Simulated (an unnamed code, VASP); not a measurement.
**Ga: VASP beside the unnamed code**

Contents of INCAR:

```
SYSTEM = Ga
PREC = Accurate
ENCUT = 520
EDIFF = 1E-6
ISMEAR = -1
SIGMA = 0.01
LREAL = .False.
LASPH = .True.
NELM = 150
ALGO = Normal
ISIF = 2
LWAVE = .False.
LCHARG = .False.
ISPIN = 2
MAGMOM = 1
LORBIT = 11
GGA = RP
NBANDS = 16
ISYM = 0
```

The input KPOINTS:

```
Automatic mesh
0
Gamma
  1 1 1
  0 0 0
```

Contents of POSCAR:

```
Ga
1.0
   14.0000000000      0.0000000000      0.0000000000
    0.0000000000     14.4000000000      0.0000000000
    0.0000000000      0.0000000000     14.8000000000
Ga
1
Direct
    0.5000000000      0.5000000000      0.5000000000
```

Input for the unnamed code:

```yaml
crystal:
  lattice:
    - [14.0, 0.0, 0.0]
    - [0.0, 14.4, 0.0]
    - [0.0, 0.0, 14.8]
  atoms:
    - { symbol: Ga, position: [0.5, 0.5, 0.5], spin: 1.0 }
  symmetry: { detect: false, time_reversal: true }
hamiltonian:
  xc: rpbe
  pseudopotentials:
    kind: paw
    paw:
      Ga: "pseudopotentials/Ga.paw"
basis:
  ecutwfc: 420
  fft_grid_basis: typed
kpoints:
  mp_grid: { grid: [1, 1, 1], shift: [0, 0, 0] }
magnetization:
  spin_polarized: true
scf:
  occupations: { method: fermi_dirac, width: 0.01 }
```

Alike in both runs: task single point; functional RPBE; k mesh 1 × 1 × 1; occupations fermi-dirac, width 0.01 eV; collinear spin.

```csv
,VASP,unnamed code
version,VASP 6.6.1,unnamed code
potentials or method,"VASP PAW PBE potentials, release 64 (Ga_d), cutoff 520 eV","plane waves (420 eV) with PAW, scalar-relativistic"
valence electrons in the cell,13,13
```

VASP gave:

```
net moment per atom (μB)                                      : 1.00
size of the moment on the site where the two differ most (μB) : 0.28
```

Question: Estimate the unnamed code's values.

Answer: net moment per atom (μB): 1.00; size of the moment on the site where the two differ most (μB): 1.00.

VASP's potentials were made for PBE, not for RPBE. Site moments also hang on the region over which each program counts them. The unnamed code's warnings: negative dielectric reading, stability check not made.
